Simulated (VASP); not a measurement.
SnSe2, 3 atoms in the cell. Symmetry: P-3m1, No. 164, trigonal system. Conventional cell: a = 3.883 Å, b = 3.883 Å, c = 6.900 Å, α = 90.00°, β = 90.00°, γ = 120.00°. Sn (site symmetry -3m) has 6 Se at 2.75 Å within 3.6 Å. Within 3.6 Å of Se (site symmetry 3m) lie 3 Sn at 2.75 Å. 

| Property | Result |
| --- | --- |
| Program | VASP 6.6.1 |
| Task | single point |
| Functional | PBE |
| Potentials or basis | VASP PAW PBE potentials, release 64 (Sn_d, Se) |
| Cutoff | 500 eV |
| k mesh | 5 × 5 × 3 |
| Occupations | fermi-dirac, width 0.01 eV |
| Spin | no spin polarisation |
| Dipole correction | no |
| Further INCAR settings | ALGO = Normal; EDIFF = 1e-06; NBANDS = 20 |

Potentials or basis: VASP PAW PBE potentials, release 64 (Sn_d, Se).

Run with:

```console
$ cat potpaw_PBE.64/Sn_d/POTCAR potpaw_PBE.64/Se/POTCAR > POTCAR
$ mpirun -np 1 vasp_std > vasp.out
```

Hardware: 1 thread of Intel(R) Xeon(R) Processor (Emerald Rapids), on a shared host.

Task: How long does it take, and how much memory?

Result: Run time: 17 s on 1 thread of Intel(R) Xeon(R) Processor (Emerald Rapids) (shared host), peak memory 0.19 GiB. Counts: scf iterations 12, k points 12.
